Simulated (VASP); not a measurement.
# B6P6H (a cell with a defect) in VASP: notebook, part 2 of 2

VASP 6.6.1. The steps go on from the part before.

## 3. Single point, PBE

INCAR reads:

```
PREC = Accurate ; ENCUT = 420
EDIFF = 1E-6 ; ISMEAR = 0
SIGMA = 0.05 ; LREAL = F
LASPH = T ; NELM = 120
ALGO = Normal ; ISIF = 2
LWAVE = F ; LCHARG = F
GGA = PE ; NBANDS = 36
NELECT = 48.0 ; GGA_COMPAT = F
```

KPOINTS reads:

```
Automatic mesh
0
Gamma
  4 6 6
```

POSCAR reads:

```
B6P6H
1.0
    0.0000000000      0.0000000000     -5.3056159552
    4.7996152817      2.7710591750      0.0000000000
    0.0000000001     -5.5421183499      0.0000000000
B P H
6 6 1
Direct
    0.4996208853      0.6666666667      0.6666666667
    0.4996208853      0.3333333333      1.0000000000
    0.4996208853      1.0000000000      0.3333333333
    0.9996208853      0.3333333333      0.3333333333
    0.9996208853      1.0000000000      0.6666666667
    0.9996208853      0.6666666667      0.0000000000
    0.1253791147      0.6666666667      0.6666666667
    0.1253791147      0.3333333333      1.0000000000
    0.1253791147      1.0000000000      0.3333333333
    0.6253791147      0.3333333333      0.3333333333
    0.6253791147      1.0000000000      0.6666666667
    0.6253791147      0.6666666667      0.0000000000
    1.2496208853      1.1111111111      0.8888888889
```

Potentials or basis: VASP PAW PBE potentials, release 64 (B, P, H).

On the command line:

```bash
> cat potpaw_PBE.64/B/POTCAR potpaw_PBE.64/P/POTCAR potpaw_PBE.64/H/POTCAR > POTCAR
> mpirun -np 1 vasp_std > vasp.out
```

OUTCAR:

```text
PREC = Accurate
   ENCUT = 420
   EDIFF = 1E-6
   ISMEAR = 0
   LREAL = F
   LASPH = T
   NELM = 120
   ISIF = 2
   GGA = PE
   NELECT = 48.0

 ion  position               nearest neighbor table
   1  0.500  0.667  0.667-  11 1.96  12 1.96  10 1.96   7 1.99
   2  0.500  0.333  0.000-  11 1.96  10 1.96  12 1.96   8 1.99
   3  0.500  0.000  0.333-  10 1.96  12 1.96  11 1.96   9 1.99
   4  1.000  0.333  0.333-   9 1.96   8 1.96   7 1.96  10 1.99
   5  1.000  0.000  0.667-   7 1.96   8 1.96   9 1.96  11 1.99
   6  1.000  0.667  0.000-   9 1.96   7 1.96   8 1.96  12 1.99
   7  0.125  0.667  0.667-   5 1.96   6 1.96   4 1.96   1 1.99
   8  0.125  0.333  0.000-  13 1.25   5 1.96   4 1.96   6 1.96   2 1.99
   9  0.125  0.000  0.333-   4 1.96   6 1.96   5 1.96   3 1.99
  10  0.625  0.333  0.333-   3 1.96   2 1.96   1 1.96   4 1.99
  11  0.625  0.000  0.667-   1 1.96   2 1.96   3 1.96   5 1.99
  12  0.625  0.667  0.000-   3 1.96   1 1.96   2 1.96   6 1.99
  13  0.250  0.111  0.889-   8 1.25

  LATTYP: Found a hexagonal cell.
 ALAT       =     5.5421183498
 C/A-ratio  =     0.9573263543

  Lattice vectors:

 A1 = (   4.7996152817,   2.7710591750,   0.0000000000)
 A2 = (   0.0000000001,  -5.5421183499,   0.0000000000)
 A3 = (   0.0000000000,   0.0000000000,  -5.3056159552)

Analysis of symmetry for initial positions (statically):
=====================================================================
 Subroutine PRICEL returns:
 Original cell was already a primitive cell.

 Routine SETGRP: Setting up the symmetry group for a
 hexagonal supercell.

 Subroutine GETGRP returns: Found  1 space group operations
 (whereof  1 operations were pure point group operations)
 out of a pool of 24 trial point group operations.

The static configuration has the point symmetry C_1 .

Analysis of symmetry for dynamics (positions and initial velocities):
[... 163 lines left out ...]
   LRPA    =     F    only Hartree local field effects (RPA)
 non-spin polarized calculation
 Gauss-broadening in eV      SIGMA  =   0.05
  energy-cutoff  :      420.00
  volume of cell :      141.13
 maximum number of plane-waves:      2790
   NGX = 17   NGY = 19   NGZ = 19

 number of electron      47.9999999 magnetization

 Free energy of the ion-electron system (eV)
  ---------------------------------------------------
  ext. energy  EPLUGINS =         0.00000000
  ---------------------------------------------------
  free energy    TOTEN  =       -85.19055687 eV

  energy without entropy =      -85.19040698  energy(sigma->0) =      -85.19048193

 E-fermi :   7.7920     XC(G=0): -10.8668

 val. band max:        7.7429557984   @ k =   0.0000   0.0000   0.0000
 cond. band min:       7.8409847968   @ k =   0.0000   0.0000   0.0000
 fundamental gap:      0.0980289984
 Fermi energy:         7.7919691874

 k-point     1 :       0.0000    0.0000    0.0000
  band No.  band energies     occupation
      1      -8.5659      2.00000
      2      -5.6567      2.00000
      3      -4.4639      2.00000
      4      -3.6945      2.00000
      5      -3.5764      2.00000
      6      -3.4912      2.00000
[... 925 lines left out ...]
     35      12.9548      0.00000
     36      13.0149      0.00000

 [... further k-points ...]

------------------------ aborting loop because EDIFF is reached ----------------------------------------

  FORCE on cell =-STRESS in cart. coord.  units (eV):
  Direction    XX          YY          ZZ          XY          YZ          ZX
  --------------------------------------------------------------------------------------
  -------------------------------------------------------------------------------------
  Total       -3.0563339     -9.4857008     -6.4514602     -0.0784172     -0.3764083      3.5234746
  in kB      -34.6971135   -107.6866754    -73.2403768     -0.8902329     -4.2731853     40.0003410
  external PRESSURE =     -71.8747219 kB  Pullay stress =       0.0000000 kB

 VOLUME and BASIS-vectors are now :
 -----------------------------------------------------------------------------
  energy-cutoff  :      420.00
  volume of cell :      141.13
      direct lattice vectors                 reciprocal lattice vectors
     0.000000000  0.000000000 -5.305615955     0.000000000  0.000000000 -0.188479530
     4.799615282  2.771059175  0.000000000     0.208350033  0.000000000  0.000000000
     0.000000000 -5.542118350  0.000000000     0.104175016 -0.180436421  0.000000000

 POSITION                                       TOTAL-FORCE (eV/Angst)
 -----------------------------------------------------------------------------------
      3.19974     -1.84737     -2.65080        -0.018276     -0.047493     -0.199020
      1.59987      0.92369     -2.65080        -0.075475     -0.242361     -1.241762
      0.00000     -1.84737     -2.65080         0.039104      0.018292     -0.250947
      1.59987     -0.92369     -5.30360        -0.087957      0.044372      0.196311
      0.00000     -3.69475     -5.30360        -0.855316      0.470729      0.546843
      3.19974      1.84737     -5.30360         0.311269      0.648863      0.135477
      3.19974     -1.84737     -0.66521        -0.526229     -0.025909     -0.007479
      1.59987      0.92369     -0.66521         6.352217     -1.357062      4.416696
      0.00000     -1.84737     -0.66521         0.068769     -0.196853     -0.284736
      1.59987     -0.92369     -3.31802         0.007550     -0.087094      0.151325
      0.00000     -3.69475     -3.31802        -0.149402      0.080091     -0.310117
      3.19974      1.84737     -3.31802        -0.003738      0.125607      0.280183
      0.53329     -4.61843     -1.32439        -5.062517      0.568818     -3.432776
 -----------------------------------------------------------------------------------
    total drift:                                0.000162      0.000014      0.000060

  FREE ENERGIE OF THE ION-ELECTRON SYSTEM (eV)
  ---------------------------------------------------
  free  energy   TOTEN  =       -85.1905568749 eV

  energy  without entropy=      -85.1904069810  energy(sigma->0) =      -85.19048193
```

stdout:

```text
POSCAR found type information on POSCAR B P H
 POSCAR found :  3 types and      13 ions
 scaLAPACK will be used
 LDA part: xc-table for (Slater+PW92), standard interpolation
 POSCAR, INCAR and KPOINTS ok, starting setup
 FFT: planning ... GRIDC
 FFT: planning ... GRID_SOFT
 FFT: planning ... GRID
 WAVECAR not read
 entering main loop
 the old and the new charge density differ
 old charge density:    49.00000 new   48.00000
    0.183E+01
```

Run time: 5.4 min. Hardware: 1 thread of Oxide Virtual Turin-like, shared host; peak memory 0.32 GiB.

Results:

* Free energy: -85.1906 eV
* Largest force: 7.855 eV/Å

Forces in eV/Å, atoms in the order of the input:
```
B   -0.018 -0.047 -0.199
B   -0.075 -0.242 -1.242
B    0.039  0.018 -0.251
B   -0.088  0.044  0.196
B   -0.855  0.471  0.547
B    0.311  0.649  0.135
P   -0.526 -0.026 -0.007
P    6.352 -1.357  4.417
P    0.069 -0.197 -0.285
P    0.008 -0.087  0.151
P   -0.149  0.080 -0.310
P   -0.004  0.126  0.280
H   -5.063  0.569 -3.433
```

Levels at points of the mesh, in eV from the Fermi level:
```
           k point  band 22  band 23  band 24  band 25  band 26  band 27
(0.00, 0.00, 0.00)    -0.72    -0.28    -0.05     0.05     1.09     2.28
(0.50, 0.00, 0.00)    -1.49    -1.24    -1.18     0.99     2.79     3.07
(0.00, 0.50, 0.00)    -2.26    -2.17    -2.09     0.40     2.07     2.98
(0.00, 0.00, 0.50)    -2.24    -2.13    -2.06     0.61     1.53     3.16
(0.00, 0.50, 0.50)    -2.26    -2.05    -2.02     1.01     1.17     2.91
(0.50, 0.50, 0.00)    -3.33    -3.32    -3.29     0.82     2.23     2.41
(0.50, 0.00, 0.50)    -3.34    -3.33    -3.29     0.79     2.11     2.42
(0.50, 0.50, 0.50)    -3.34    -3.30    -3.27     0.90     1.97     2.41
```

Caveat: the cell carries a net charge on a neutralising background, which shifts energy and pressure; the cell is charged against a uniform background, so pressure and absolute levels hang on convention.

## 4. Single point, PBE

INCAR reads:

```
SYSTEM = B6P6H
PREC = Accurate ; ENCUT = 420
EDIFF = 1E-6 ; ISMEAR = 0
SIGMA = 0.05 ; LREAL = .False.
LASPH = .True. ; NELM = 120
ALGO = Normal ; ISIF = 2
LWAVE = .False. ; LCHARG = .True.
GGA = PE ; LELF = .True.
LVHAR = .True. ; NBANDS = 36
NELECT = 48.0 ; GGA_COMPAT = .False.
```

KPOINTS reads:

```
regular mesh
0
Gamma
  4 6 6
  0 0 0
```

POSCAR: that of step 3 with these lines changed.

```diff
@@ -20,2 +20,2 @@
     0.6253791147      0.6666666667      0.0000000000
-    1.2496208853      1.1111111111      0.8888888889
+    1.1662875520      1.1111111111      0.8888888889
```

On the command line:

```bash
> cat potpaw_PBE.64/B/POTCAR potpaw_PBE.64/P/POTCAR potpaw_PBE.64/H/POTCAR > POTCAR
> mpirun -np 1 vasp_std > vasp.out
```

Run time: 3.4 min. Hardware: 1 thread of Oxide Virtual Turin-like, shared host; peak memory 0.32 GiB.

Results (log left out):

- Free energy: -83.4735 eV
- Largest force: 18.127 eV/Å

Forces on the atoms (eV/Å):
```
B    -0.001  -0.034  -0.251
B     0.181  -0.033  -0.749
B     0.030   0.080  -0.363
B    -0.032  -0.019   0.450
B    -1.590   0.984   0.997
B     0.122   0.643   0.663
P    -0.796  -0.021  -0.315
P    17.866  -1.665   2.571
P     0.152  -0.285  -0.670
P     0.019  -0.029   0.259
P     0.125  -0.210   0.218
P    -0.012   0.036   0.245
H   -16.064   0.554  -3.056
```

Levels at points of the mesh, in eV from the Fermi level:
| k point | band 22 | band 23 | band 24 | band 25 | band 26 | band 27 |
| --- | --- | --- | --- | --- | --- | --- |
| (0.00, 0.00, 0.00) | -0.73 | -0.53 | -0.20 | 0.20 | 0.96 | 1.82 |
| (0.50, 0.00, 0.00) | -1.82 | -1.25 | -1.22 | 1.08 | 2.70 | 2.99 |
| (0.00, 0.50, 0.00) | -2.37 | -2.34 | -2.27 | 0.31 | 2.11 | 2.82 |
| (0.00, 0.00, 0.50) | -2.41 | -2.29 | -2.22 | 0.41 | 1.55 | 2.98 |
| (0.00, 0.50, 0.50) | -2.37 | -2.22 | -2.16 | 0.94 | 1.36 | 2.76 |
| (0.50, 0.50, 0.00) | -3.49 | -3.48 | -3.34 | 0.65 | 2.02 | 2.26 |
| (0.50, 0.00, 0.50) | -3.50 | -3.47 | -3.33 | 0.75 | 1.98 | 2.34 |
| (0.50, 0.50, 0.50) | -3.49 | -3.46 | -3.33 | 1.08 | 1.64 | 2.31 |

Caveat: the cell carries a net charge on a neutralising background, which shifts energy and pressure; the cell is charged against a uniform background, so pressure and absolute levels hang on convention.

## 5. Single point, PBE

INCAR reads:

```
PREC     = Accurate       # precision mode
ENCUT    = 420            # plane-wave cutoff, eV
EDIFF    = 1E-6           # SCF threshold, eV
ISMEAR   = 0              # smearing method
SIGMA    = 0.05           # smearing width, eV
LREAL    = F              # projectors in reciprocal space
LASPH    = T              # aspherical terms in the spheres
NELM     = 120            # most SCF steps
ALGO     = Normal         # electronic algorithm
ISIF     = 2              # what is computed and relaxed
LWAVE    = F              # write WAVECAR
LCHARG   = T              # write CHGCAR
GGA      = PE             # functional
LELF     = T              # ELF
LVHAR    = T            
NBANDS   = 36             # bands
NELECT   = 48.0         
GGA_COMPAT= F
```

KPOINTS reads:

```
Automatic mesh
0
Gamma
  4 6 6
```

POSCAR: that of step 4 with these lines changed.

```diff
@@ -20,2 +20,2 @@
     0.6253791147      0.6666666667      0.0000000000
-    1.1662875520      1.1111111111      0.8888888889
+    1.8329542186      1.0555555556      0.7777777778
```

On the command line:

```bash
> cat potpaw_PBE.64/B/POTCAR potpaw_PBE.64/P/POTCAR potpaw_PBE.64/H/POTCAR > POTCAR
> mpirun -np 1 vasp_std > vasp.out
```

Run time: 3.1 min. Hardware: 1 thread of Oxide Virtual Turin-like, shared host; peak memory 0.32 GiB.

The run converged. Its results:

* Free energy: -84.4511 eV
* Largest force: 10.542 eV/Å

Forces in eV/Å, atoms in the order of the input:
```
B    0.005 -0.059 -0.318
B    0.107 -0.056 -0.057
B    0.093  0.172 -0.476
B   -0.052  0.022 -0.061
B   -2.015  2.913 -7.580
B   -0.066 -0.001 -0.041
P   -0.144 -0.068 -0.046
P    0.551 -0.237 -0.661
P    0.106  0.096  0.362
P    0.017 -0.018  0.108
P   -2.101  3.033  9.875
P   -0.042  0.023  0.096
H    3.540 -5.820 -1.202
```

Levels at points of the mesh, in eV from the Fermi level:
```
           k point  band 20  band 21  band 22  band 23  band 24  band 25  band 26  band 27  band 28  band 29
(0.00, 0.00, 0.00)    -2.59    -2.39    -1.26    -0.32    -0.24     0.36     0.77     2.27     2.46     2.75
(0.50, 0.00, 0.00)    -2.85    -1.85    -1.63    -1.52    -1.48     1.86     2.31     2.74     3.09     3.12
(0.00, 0.50, 0.00)    -3.52    -2.56    -2.42    -2.26    -2.23     0.84     2.03     2.89     3.24     3.53
(0.00, 0.00, 0.50)    -3.16    -2.52    -2.46    -2.28    -2.24     0.95     1.98     2.66     3.22     3.45
(0.00, 0.50, 0.50)    -2.92    -2.65    -2.44    -2.25    -2.22     1.00     1.41     2.79     3.34     3.47
(0.50, 0.50, 0.00)    -3.70    -3.61    -3.59    -3.55    -3.51     1.34     1.98     2.29     2.38     3.02
(0.50, 0.00, 0.50)    -3.70    -3.60    -3.59    -3.53    -3.52     1.76     1.97     2.19     2.37     2.64
(0.50, 0.50, 0.50)    -3.69    -3.58    -3.57    -3.53    -3.50     1.56     1.94     2.07     2.28     3.08
```

Caveat: the cell carries a net charge on a neutralising background, which shifts energy and pressure; the cell is charged against a uniform background, so pressure and absolute levels hang on convention.
